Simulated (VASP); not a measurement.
**SnO: single point with PBEsol**

SnO:

```
CELL_PARAMETERS angstrom
3.55368 0.00000 0.00000
0.00000 3.55368 0.00000
0.00000 0.00000 5.00892
ATOMIC_POSITIONS crystal
Sn 0.00000 0.50000 0.24253
Sn 0.50000 0.00000 0.75747
O 0.00000 0.00000 0.00000
O 0.50000 0.50000 0.00000
```

```yaml
Program: VASP 6.6.1
Task: single point
Functional: PBEsol
Potentials_or_basis: VASP PAW PBE potentials, release 64 (Sn_d, O)
Cutoff: 520 eV
k_mesh: 12 × 12 × 10
Occupations: gaussian, width 0.15 eV
Spin: no spin polarisation
```

| Quantity | Value |
| --- | --- |
| Pressure | 12.3 GPa |
| Largest force | 0.731 eV/Å |
| Band gap on the k mesh | zero (bands 20 and 21 overlap by 0.90 eV) |

Forces in eV/Å, atoms in the order of the input:
```
Sn   0.000  0.000  0.731
Sn   0.000  0.000 -0.731
O    0.000  0.000  0.000
O    0.000  0.000  0.000
```

Stress tensor (GPa, compression positive):
```
16.86  0.00  0.00
 0.00 16.86  0.00
 0.00  0.00  3.11
```

Levels at points of the mesh, in eV from the Fermi level:
```tsv
k point	band 17	band 18	band 19	band 20	band 21	band 22	band 23	band 24
(0.00, 0.00, 0.00)	-4.20	-3.32	-3.32	0.36	2.78	3.93	4.84	4.84
(0.50, 0.00, 0.00)	-5.39	-5.39	-3.58	-3.58	2.81	2.81	6.39	6.39
(0.50, 0.50, 0.00)	-2.61	-2.61	-2.30	-2.30	-0.54	-0.54	3.66	3.66
(0.00, 0.00, 0.50)	-3.58	-3.35	-3.34	-3.34	2.39	2.97	2.97	4.51
(0.50, 0.00, 0.50)	-5.36	-5.36	-2.42	-2.42	1.99	1.99	5.92	5.92
(0.50, 0.50, 0.50)	-2.99	-2.99	-2.61	-2.61	1.69	1.69	3.47	3.47
```

Wall time 98 s on 1 thread of Intel(R) Xeon(R) 6975P-C (Granite Rapids), on a shared host, peak memory 0.34 GiB.

Caveat: the stress differs along the axes, from 3 to 17 GPa; the PAW data sets were made with another functional, which shifts forces and pressure a little; spin-orbit coupling is left out, which moves the levels of the heavy elements.
